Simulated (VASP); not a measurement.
**Ba8Zn3N6O3 (a cell with a defect): single point with PBEsol**

System: Ba8Zn3N6O3 (a cell with a defect).

```
Ba Zn N O
1.0
     4.06034    4.06034    0.00000
     4.06034   -8.12068    0.00000
     0.00000    0.00000   -9.08332
Ba Zn N O
8 3 6 3
Direct
  0.00316 0.00631 0.77363
  0.33294 0.66589 0.77523
  0.58994 0.17987 0.64174
  0.00003 0.00006 0.23469
  0.33607 0.67214 0.23309
  0.66390 0.32780 0.20927
  0.82588 0.65176 0.50866
  0.16475 0.32950 0.50096
  0.49526 0.99051 0.00190
  0.83677 0.67354 0.00190
  0.16797 0.33595 0.99520
  0.49865 0.99731 0.19906
  0.83349 0.66698 0.20050
  0.16785 0.33571 0.19351
  0.49017 0.98034 0.80551
  0.84198 0.68395 0.80406
  0.16785 0.33571 0.79771
  0.31783 0.63567 0.50250
  0.67725 0.35451 0.47760
  0.00491 0.00983 0.50250
```

```json
{"Program": "VASP 6.6.1", "Task": "single point", "Functional": "PBEsol", "Potentials or basis": "VASP PAW PBE potentials, release 64 (Ba_sv, Zn, N, O)", "Cutoff": "520 eV", "k mesh": "4 × 4 × 4", "Occupations": "gaussian, width 0.05 eV", "Spin": "no spin polarisation", "Dipole correction": "no", "Further INCAR settings": "LREAL = Auto; ALGO = Normal; EDIFF = 1e-07; NBANDS = 98"}
```

| Property | Result |
| --- | --- |
| Pressure | 3.0 GPa |
| Largest force | 3.922 eV/Å |
| Band gap on the k mesh | zero (bands 82 and 83 overlap by 0.13 eV) |

Forces in eV/Å, atoms in the order of the input:
```
Ba  -0.493  0.493 -0.519
Ba  -0.187  0.187 -0.284
Ba  -0.829  0.829 -2.025
Ba  -0.074  0.074  0.020
Ba   0.175 -0.175  0.207
Ba  -0.092  0.092  0.997
Ba   0.511 -0.511 -0.093
Ba   0.404 -0.404  0.469
Zn   0.152 -0.152 -0.544
Zn  -0.021  0.021  0.132
Zn  -0.010  0.010  0.082
N    0.046 -0.046  0.353
N   -0.051  0.051 -0.171
N    0.046 -0.046 -0.301
N   -1.557  1.557 -1.130
N    0.246 -0.246  0.051
N   -0.326  0.326  0.737
O   -0.313  0.313 -0.039
O    2.037 -2.037  2.662
O    0.336 -0.336 -0.605
```

Stress tensor (GPa, compression positive):
```
 1.86 -1.04  2.66
-1.04  1.86 -2.66
 2.66 -2.66  5.15
```

Levels at points of the mesh, in eV from the Fermi level:
```tsv
k point	band 80	band 81	band 82	band 83	band 84	band 85
(0.00, 0.00, 0.00)	-0.18	-0.13	0.02	0.11	1.54	1.78
(0.50, 0.00, 0.00)	-0.90	-0.72	-0.31	-0.02	1.83	1.99
(0.00, 0.50, 0.00)	-0.26	-0.08	-0.04	0.07	1.86	2.07
(0.00, 0.00, 0.50)	-0.11	-0.07	0.11	0.17	1.47	1.79
(0.50, 0.00, 0.50)	-0.73	-0.62	-0.21	0.01	1.86	1.95
(0.00, 0.50, 0.50)	-0.18	0.00	0.06	0.11	1.43	1.46
```

Run time: 30 min on 1 thread of AMD EPYC 9R45 96-Core Processor (Zen 5), on a shared host, peak memory 0.93 GiB.

Caveat: the PAW data sets were made with another functional, which shifts forces and pressure a little; spin-orbit coupling is left out, which moves the levels of the heavy elements.
